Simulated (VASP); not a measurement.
# Pb2O in VASP: notebook

Pb2O is run at these levels: PBE; tasks: single point.

Everything below comes from runs of VASP 6.6.1. Logs are shortened: lines on timing, memory, paths and dates and some standing lists are left out, and cuts for length are marked.

### Step 1. The cell of the first run

Symmetry: Pn-3m, No. 224, cubic system. The conventional cell has a = 5.380 Å, b = 5.380 Å, c = 5.380 Å, α = 90.00°, β = 90.00°, γ = 90.00°. Within 3.1 Å of Pb (site symmetry -3m) lie 2 O at 2.33 Å. Within 3.1 Å of O (site symmetry -43m) lie 4 Pb at 2.33 Å.

### Step 2. Single point, PBE

Contents of INCAR:

```
PREC = Accurate ; ENCUT = 520
EDIFF = 1E-6 ; ISMEAR = -1
SIGMA = 0.05 ; LREAL = False
LASPH = True ; NELM = 100
ALGO = Normal ; ISIF = 2
LWAVE = False ; LCHARG = True
GGA = PE ; LELF = True
LVHAR = True ; NBANDS = 43
```

Contents of KPOINTS:

```
regular mesh
0
Gamma
  5 5 5
```

Contents of POSCAR:

```
Pb2O
1.0
    5.3800000000      0.0000000000      0.0000000000
    0.0000000000      5.3800000000      0.0000000000
    0.0000000000      0.0000000000      5.3800000000
Pb O
4 2
Direct
    0.7500000000      0.2500000000      0.7500000000
    0.2500000000      0.7500000000      0.7500000000
    0.7500000000      0.7500000000      0.2500000000
    0.2500000000      0.2500000000      0.2500000000
    0.5000000000      0.5000000000      0.5000000000
    0.0000000000      0.0000000000      0.0000000000
```

Potentials or basis: VASP PAW PBE potentials, release 64 (Pb_d, O).

The run is started by

```sh
cat potpaw_PBE.64/Pb_d/POTCAR potpaw_PBE.64/O/POTCAR > POTCAR
mpirun -np 1 vasp_std > vasp.out
```

OUTCAR:

```text
PREC = Accurate
   ENCUT = 520
   EDIFF = 1E-6
   ISMEAR = -1
   LREAL = False
   LASPH = True
   NELM = 100
   ISIF = 2
   GGA = PE

 ion  position               nearest neighbor table
   1  0.750  0.250  0.750-   5 2.33   6 2.33   4 3.80   2 3.80   3 3.80   3 3.80   4 3.80   2 3.80
                             3 3.80   3 3.80   2 3.80   4 3.80   4 3.80   2 3.80
   2  0.250  0.750  0.750-   5 2.33   6 2.33   4 3.80   1 3.80   3 3.80   3 3.80   4 3.80   1 3.80
                             4 3.80   4 3.80   1 3.80   3 3.80   3 3.80   1 3.80
   3  0.750  0.750  0.250-   5 2.33   6 2.33   4 3.80   1 3.80   2 3.80   1 3.80   2 3.80   1 3.80
                             4 3.80   1 3.80   2 3.80   4 3.80   2 3.80   4 3.80
   4  0.250  0.250  0.250-   5 2.33   6 2.33   3 3.80   1 3.80   2 3.80   1 3.80   2 3.80   2 3.80
                             3 3.80   2 3.80   1 3.80   3 3.80   1 3.80   3 3.80
   5  0.500  0.500  0.500-   1 2.33   2 2.33   3 2.33   4 2.33
   6  0.000  0.000  0.000-   1 2.33   2 2.33   3 2.33   4 2.33

  LATTYP: Found a simple cubic cell.
 ALAT       =     5.3800000000

  Lattice vectors:

 A1 = (   5.3800000000,   0.0000000000,   0.0000000000)
 A2 = (   0.0000000000,   5.3800000000,   0.0000000000)
 A3 = (   0.0000000000,   0.0000000000,   5.3800000000)

Analysis of symmetry for initial positions (statically):
=====================================================================
 Subroutine PRICEL returns:
 Original cell was already a primitive cell.

 Routine SETGRP: Setting up the symmetry group for a
 simple cubic supercell.

 Subroutine GETGRP returns: Found 48 space group operations
 (whereof 24 operations were pure point group operations)
 out of a pool of 48 trial point group operations.

The static configuration has the point symmetry T_d .
 The point group associated with its full space group is O_h .

Analysis of symmetry for dynamics (positions and initial velocities):
=====================================================================
 Subroutine PRICEL returns:
 Original cell was already a primitive cell.

 Routine SETGRP: Setting up the symmetry group for a
 simple cubic supercell.

 Subroutine GETGRP returns: Found 48 space group operations
 (whereof 24 operations were pure point group operations)
 out of a pool of 48 trial point group operations.

The dynamic configuration has the point symmetry T_d .
 The point group associated with its full space group is O_h .

 Subroutine INISYM returns: Found 48 space group operations
 (whereof 24 operations are pure point group operations),
 and found     1 'primitive' translations

----------------------------------------------------------------------------------------

                                     Primitive cell

  volume of cell :     155.7209

  direct lattice vectors                    reciprocal lattice vectors
     5.380000000  0.000000000  0.000000000     0.185873606  0.000000000  0.000000000
     0.000000000  5.380000000  0.000000000     0.000000000  0.185873606  0.000000000
     0.000000000  0.000000000  5.380000000     0.000000000  0.000000000  0.185873606

  length of vectors
     5.380000000  5.380000000  5.380000000     0.185873606  0.185873606  0.185873606

  position of ions in fractional coordinates (direct lattice)
     0.750000000  0.250000000  0.750000000
     0.250000000  0.750000000  0.750000000
     0.750000000  0.750000000  0.250000000
     0.250000000  0.250000000  0.250000000
     0.500000000  0.500000000  0.500000000
     0.000000000  0.000000000  0.000000000

  ion indices of the primitive-cell ions
   primitive index   ion index
                 1           1
                 2           2
                 3           3
                 4           4
                 5           5
                 6           6

----------------------------------------------------------------------------------------

 KPOINTS: regular mesh

Automatic generation of k-mesh.
 Grid dimensions read from file:
 generate k-points for:    5    5    5

 Generating k-lattice:

  Cartesian coordinates                     Fractional coordinates (reciprocal lattice)
     0.037174721  0.000000000  0.000000000     0.200000000  0.000000000  0.000000000
     0.000000000  0.037174721  0.000000000     0.000000000  0.200000000  0.000000000
     0.000000000  0.000000000  0.037174721     0.000000000  0.000000000  0.200000000

  Length of vectors
     0.037174721  0.037174721  0.037174721

  Shift w.r.t. Gamma in fractional coordinates (k-lattice)
     0.000000000  0.000000000  0.000000000

 Subroutine IBZKPT returns following result:
 ===========================================

 Found     10 irreducible k-points:

 Following reciprocal coordinates:
            Coordinates               Weight
  0.000000  0.000000  0.000000      1.000000
  0.200000  0.000000  0.000000      6.000000
  0.400000  0.000000  0.000000      6.000000
  0.200000  0.200000  0.000000     12.000000
  0.400000  0.200000  0.000000     24.000000
  0.400000  0.400000  0.000000     12.000000
  0.200000  0.200000  0.200000      8.000000
  0.400000  0.200000  0.200000     24.000000
  0.400000  0.400000  0.200000     24.000000
  0.400000  0.400000  0.400000      8.000000
   k-points           NKPTS =     10   k-points in BZ     NKDIM =     10   number of bands    NBANDS=     43
   number of dos      NEDOS =    301   number of ions     NIONS =      6
   total plane-waves  NPLWV =  64000
   dimension x,y,z NGX =    40 NGY =   40 NGZ =   40
   dimension x,y,z NGXF=    80 NGYF=   80 NGZF=   80
   ions per type =               4   2
   NGX,Y,Z   is equivalent  to a cutoff of  12.36, 12.36, 12.36 a.u.
   NGXF,Y,Z  is equivalent  to a cutoff of  24.72, 24.72, 24.72 a.u.
 SYSTEM =  unknown system
   PREC   = accura    normal or accurate (medium, high low for compatibility)
   ISTART =      0    job   : 0-new  1-cont  2-samecut
   ICHARG =      2    charge: 1-file 2-atom 10-const
   ISPIN  =      1    spin polarized calculation?
   LNONCOLLINEAR =      F non collinear calculations
   LSORBIT =      F    spin-orbit coupling
   LASPH  =      T    aspherical Exc in radial PAW
   ENCUT  =  520.0 eV  38.22 Ry    6.18 a.u.  10.00 10.00 10.00*2*pi/ulx,y,z
   NELM   =    100;   NELMIN=  2; NELMDL= -5     # of ELM steps
   EDIFF  = 0.1E-05   stopping-criterion for ELM
   LREAL  =      F    real-space projection
   EDIFFG = 0.1E-04   stopping-criterion for IOM
   NSW    =      0    number of steps for IOM
   IBRION =     -1    ionic relax: 0-MD 1-quasi-New 2-CG
   NFREE  =      0    steps in history (QN), initial steepest desc. (CG)
   ISIF   =      2    stress and relaxation
   ISYM   =      2    0-nonsym 1-usesym 2-fastsym
   POTIM  = 0.5000    time-step for ionic-motion
   TEBEG  =    0.0;   TEEND  =   0.0 temperature during run
   PSTRESS=    0.0 pullay stress
   NELECT =      68.0000    total number of electrons
   NUPDOWN=      -1.0000    fix difference up-down
   EMIN   =  10.00;   EMAX   =-10.00  energy-range for DOS
   EFERMI =   0.00;   METHOD = LEGACY
   ISMEAR =    -1;   SIGMA  =   0.05  broadening in eV -4-tet -1-fermi 0-gaus
   EFERMI_NEDOS =   21; number of points for ismear=-14 and -15
   IALGO  =     38    algorithm
   IMIX   =      4    mixing-type and parameters
     AMIX     =   0.40;   BMIX     =  1.00
     AMIX_MAG =   1.60;   BMIX_MAG =  1.00
  volume/ion in A,a.u.               =      25.95       175.14
  Fermi-wavevector in a.u.,A,eV,Ry     =   1.242021  2.347079 20.988559  1.542616
  Thomas-Fermi vector in A             =   2.376393
   LORBIT       =      0    0 simple, 1 ext, 2 COOP (PROOUT), +10 PAW based schemes
   GGA     = PE    functional components
   LHFCALC =     F    Hartree Fock is set to
   AEXX    =    0.0000 exact exchange contribution
   IVDW    =     0    specifies the selected vdW correction
   LEPSILON=     F    determine dielectric tensor
   LRPA    =     F    only Hartree local field effects (RPA)
 non-spin polarized calculation
  energy-cutoff  :      520.00
  volume of cell :      155.72
 maximum number of plane-waves:      4212
   NGX = 21   NGY = 21   NGZ = 21

 number of electron      68.0000031 magnetization

 Free energy of the ion-electron system (eV)
  ---------------------------------------------------
  ext. energy  EPLUGINS =         0.00000000
  ---------------------------------------------------
  free energy    TOTEN  =       -26.45010064 eV

  energy without entropy =      -26.41911781  energy(sigma->0) =      -26.43460923

 E-fermi :   5.0512     XC(G=0):  -9.5279

 val. band max:        5.0328028117   @ k =   0.4000   0.2000   0.0000
 cond. band min:       5.1273303463   @ k =   0.4000   0.2000   0.0000
 fundamental gap:      0.0945275346
 Fermi energy:         5.0512480773

 k-point     1 :       0.0000    0.0000    0.0000
  band No.  band energies     occupation
      1     -13.5386      2.00000
      2     -12.3718      2.00000
      3     -11.4970      2.00000
      4     -11.4970      2.00000
      5     -11.4432      2.00000
      6     -11.4432      2.00000
[... 35 lines left out ...]
     42      10.7072      0.00000
     43      10.7072      0.00000

 k-point     2 :       0.2000    0.0000    0.0000
  band No.  band energies     occupation
      1     -13.4659      2.00000
      2     -12.5744      2.00000
      3     -11.4878      2.00000
      4     -11.4786      2.00000
      5     -11.4400      2.00000
      6     -11.4324      2.00000
[... 35 lines left out ...]
     42      10.8441      0.00000
     43      11.2423      0.00000

 k-point     3 :       0.4000    0.0000    0.0000
  band No.  band energies     occupation
      1     -13.2559      2.00000
      2     -12.9364      2.00000
      3     -11.4657      2.00000
      4     -11.4454      2.00000
      5     -11.4305      2.00000
      6     -11.4092      2.00000
[... 275 lines left out ...]
      6     -11.4173      2.00000
[... 35 lines left out ...]
     42      11.2192      0.00000
     43      12.1230      0.00000

 k-point    10 :       0.4000    0.4000    0.4000
  band No.  band energies     occupation
      1     -13.4790      2.00000
      2     -12.5362      2.00000
      3     -11.4412      2.00000
      4     -11.4412      2.00000
      5     -11.4285      2.00000
      6     -11.4189      2.00000
[... 35 lines left out ...]
     42      11.9353      0.00000
     43      12.4109      0.00000

------------------------ aborting loop because EDIFF is reached ----------------------------------------

  FORCE on cell =-STRESS in cart. coord.  units (eV):
  Direction    XX          YY          ZZ          XY          YZ          ZX
  --------------------------------------------------------------------------------------
  -------------------------------------------------------------------------------------
  Total        2.8103772      2.8103772      2.8103772      0.0000000      0.0000000     -0.0000000
  in kB       28.9153442     28.9153442     28.9153442      0.0000000      0.0000000     -0.0000000
  external PRESSURE =      28.9153442 kB  Pullay stress =       0.0000000 kB

 VOLUME and BASIS-vectors are now :
 -----------------------------------------------------------------------------
  energy-cutoff  :      520.00
  volume of cell :      155.72
      direct lattice vectors                 reciprocal lattice vectors
     5.380000000  0.000000000  0.000000000     0.185873606  0.000000000  0.000000000
     0.000000000  5.380000000  0.000000000     0.000000000  0.185873606  0.000000000
     0.000000000  0.000000000  5.380000000     0.000000000  0.000000000  0.185873606

 POSITION                                       TOTAL-FORCE (eV/Angst)
 -----------------------------------------------------------------------------------
      4.03500      1.34500      4.03500         0.000000      0.000000      0.000000
      1.34500      4.03500      4.03500        -0.000000     -0.000000     -0.000000
      4.03500      4.03500      1.34500        -0.000000     -0.000000     -0.000000
      1.34500      1.34500      1.34500         0.000000     -0.000000     -0.000000
      2.69000      2.69000      2.69000         0.000000      0.000000      0.000000
      0.00000      0.00000      0.00000         0.000000      0.000000      0.000000
 -----------------------------------------------------------------------------------
    total drift:                                0.000000      0.000000     -0.000000

  FREE ENERGIE OF THE ION-ELECTRON SYSTEM (eV)
  ---------------------------------------------------
  free  energy   TOTEN  =       -26.4501006447 eV

  energy  without entropy=      -26.4191178142  energy(sigma->0) =      -26.43460923
```

It took 3 min on 1 thread of AMD EPYC 7R13, shared host; peak memory 0.23 GiB.

What came out:

```
Free energy            : -26.4501 eV
Pressure               : 2.9 GPa
Band gap on the k mesh : zero (band 34 reaches 5.03 eV, above the bottom of band 35 at 4.70 eV)
```

Caveat: spin-orbit coupling is left out, which moves the levels of the heavy elements.

### Step 3. Single point, PBE (atoms moved at random)

Contents of INCAR:

```
PREC     = Accurate       # precision mode
ENCUT    = 520            # plane-wave cutoff, eV
EDIFF    = 1E-6           # SCF threshold, eV
ISMEAR   = -1             # smearing method
SIGMA    = 0.05           # smearing width, eV
LREAL    = False          # projectors in reciprocal space
LASPH    = True           # aspherical terms in the spheres
NELM     = 60             # most SCF steps
ALGO     = Normal         # electronic algorithm
ISIF     = 2              # what is computed and relaxed
LWAVE    = False          # write WAVECAR
LCHARG   = True           # write CHGCAR
GGA      = PE             # functional
LELF     = True           # ELF
LVHAR    = True         
NBANDS   = 43             # bands
```

Contents of KPOINTS:

```
Automatic mesh
0
Gamma
  5 5 5
```

Contents of POSCAR:

```
Pb2O
1.0
    5.3800000000      0.0000000000      0.0000000000
    0.0000000000      5.3800000000      0.0000000000
    0.0000000000      0.0000000000      5.3800000000
Pb O
4 2
Direct
    0.7378860000      0.2619760000      0.7543750000
    0.2583090000      0.7485040000      0.7468810000
    0.7478640000      0.7508240000      0.2525450000
    0.2529950000      0.2468930000      0.2547140000
    0.4960740000      0.4943930000      0.5065880000
   -0.0056270000      0.0007440000     -0.0006300000
```

Potentials or basis: VASP PAW PBE potentials, release 64 (Pb_d, O).

The run is started by

```sh
cat potpaw_PBE.64/Pb_d/POTCAR potpaw_PBE.64/O/POTCAR > POTCAR
mpirun -np 1 vasp_std > vasp.out
```

Wall time 12 min (1 thread of AMD EPYC 7R13, shared host); peak memory 0.42 GiB.

Results (log left out):

- Free energy: -26.3980 eV
- Pressure: 3.1 GPa
- Largest force: 0.798 eV/Å
- Band gap on the k mesh: zero (band 34 reaches 5.05 eV, above the bottom of band 35 at 4.66 eV)

Forces in eV/Å, atoms in the order of the input:
```
Pb   0.500 -0.424  0.455
Pb  -0.395  0.433  0.364
Pb   0.188  0.177 -0.179
Pb  -0.274 -0.257 -0.300
O   -0.058  0.171 -0.372
O    0.039 -0.100  0.031
```

Stress tensor (GPa, compression positive):
```
 3.07 -0.60  0.47
-0.60  3.09 -0.10
 0.47 -0.10  3.11
```

Levels at points of the mesh, in eV from the Fermi level:
```
           k point  band 31  band 32  band 33  band 34  band 35  band 36  band 37  band 38
(0.00, 0.00, 0.00)    -2.08    -0.65    -0.58    -0.47     2.06     2.07     2.08     2.68
```

Caveat: the cell differs from its parent crystal (atoms moved at random); spin-orbit coupling is left out, which moves the levels of the heavy elements.
